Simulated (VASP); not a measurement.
Wanted: the native input for a VASP 6.6.1 run.

```
Task                   : relaxation of cell and atoms
Functional             : PBE
Potentials or basis    : VASP PAW PBE potentials, release 64 (As)
Cutoff                 : 600 eV
k mesh                 : 20 × 20 × 20
Occupations            : gaussian, width 0.1 eV
Spin                   : no spin polarisation
Dipole correction      : no
Further INCAR settings : ALGO = Normal; EDIFF = 1e-06; IBRION = 2; EDIFFG = -0.01; NSW = 100; ISIF = 3
```

The structure of As lies in POSCAR:

```
As
1.0
    2.6836858687      0.0000000000      0.0000000000
    0.0000000000      2.6836858687      0.0000000000
    0.0000000000      0.0000000000      2.8556025469
As
1
Direct
    0.0000000000      0.0000000000      0.0000000000
```

The cell was generated, and may not be a known phase.

These files were run (other wordings do the same):

INCAR

```
PREC     = Accurate       # precision mode
ENCUT    = 600            # plane-wave cutoff, eV
EDIFF    = 1E-6           # SCF threshold, eV
ISMEAR   = 0              # smearing method
SIGMA    = 0.1            # smearing width, eV
LREAL    = F              # projectors in reciprocal space
LASPH    = T              # aspherical terms in the spheres
NELM     = 80             # most SCF steps
ALGO     = Normal         # electronic algorithm
ISIF     = 3              # what is computed and relaxed
LWAVE    = F              # write WAVECAR
LCHARG   = F              # write CHGCAR
GGA      = PE             # functional
IBRION   = 2              # ionic algorithm
NSW      = 100            # ionic steps
EDIFFG   = -0.01          # ionic threshold
```

KPOINTS

```
regular mesh
0
Gamma
  20 20 20
```

Potentials or basis: VASP PAW PBE potentials, release 64 (As).

Command:

```bash
$ cat potpaw_PBE.64/As/POTCAR > POTCAR
$ mpirun -np 1 vasp_std > vasp.out
```

It gave:

* Relaxed volume: 20.39 Å³/atom
* Relaxed cell: a = 2.732 Å, b = 2.732 Å, c = 2.732 Å, α = 90.00°, β = 90.00°, γ = 90.00°
* Space group after relaxing (to 0.1 Å): Pm-3m (No. 221)
* Energy gained by relaxing: 28.8 meV/atom
* Ionic steps: 5
* Pressure after relaxing: 0.0 GPa
* Band gap on the k mesh: zero (an odd number of electrons rules out a gap without spin polarisation)

Caveat: an odd number of electrons without spin polarisation forces a metal; a magnetic or distorted state may lie lower.

It took 2.1 min on 1 thread of Intel Xeon 8481C, on a shared host, peak memory 0.25 GiB.
